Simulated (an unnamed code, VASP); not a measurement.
# NbH2: VASP beside the unnamed code

```
Nb H
1.0
     0.00000    2.28456    2.28456
     2.28456    0.00000    2.28456
     2.28456    2.28456    0.00000
Nb H
1 2
Direct
  0.98125 0.00625 0.00625
  0.26875 0.24375 0.24375
  0.75000 0.75000 0.75000
```

Change from the starting cell: shortest bond scaled by 0.95, PAW files.

Alike in both runs: task electric field gradients; functional r2SCAN; k mesh 10 × 10 × 10; occupations fermi-dirac, width 0.05 eV; no spin polarisation.

|  | VASP | unnamed code |
| --- | --- | --- |
| version | VASP 6.6.1 | unnamed code |
| potentials or method | VASP PAW PBE potentials, release 64 (Nb_sv, H) | PAW with the unnamed code's default frozen-core files, scalar-relativistic |
| plane-wave cutoff (eV) | 520 | 500 |
| valence electrons in the cell | 15 | 15 |

```csv
,VASP,unnamed code,unnamed code less VASP
pressure (GPa),-2.5,-2.2,+0.30
"traceless stress, the component that is largest in VASP (GPa)",-1.21,-1.22,-0.007
rms of the force components (eV/Å),0.286,0.287,+0.0008
size of Vzz on the site where it differs most (V/Å²),11.8,11.3,-0.50
```

VASP's potentials were made for PBE, not for r2SCAN. Atom by atom the forces differ by 0.001 eV/Å (rms over components). With one functional, cell and mesh, what is left measures potentials, basis and numerics.

Cost of the runs:

|  | VASP | unnamed code |
| --- | --- | --- |
| wall time | not given | 7 s |
| run on | 1 core | 1 thread |
| processor | AMD EPYC 9R45 (Zen 5) | Intel Xeon Platinum 8488C (Sapphire Rapids) |
| launch command | `mpirun -np 1 vasp_std > vasp.out` | `dft run input.yaml --threads 1 --pin off --max-ram 3072MiB --backend cpu --events-out ev --progress --plain --runs-dir out` |

Each run was timed once on a shared host, so it is rough. A time includes anything else that the run computed. The unnamed code was a development build.
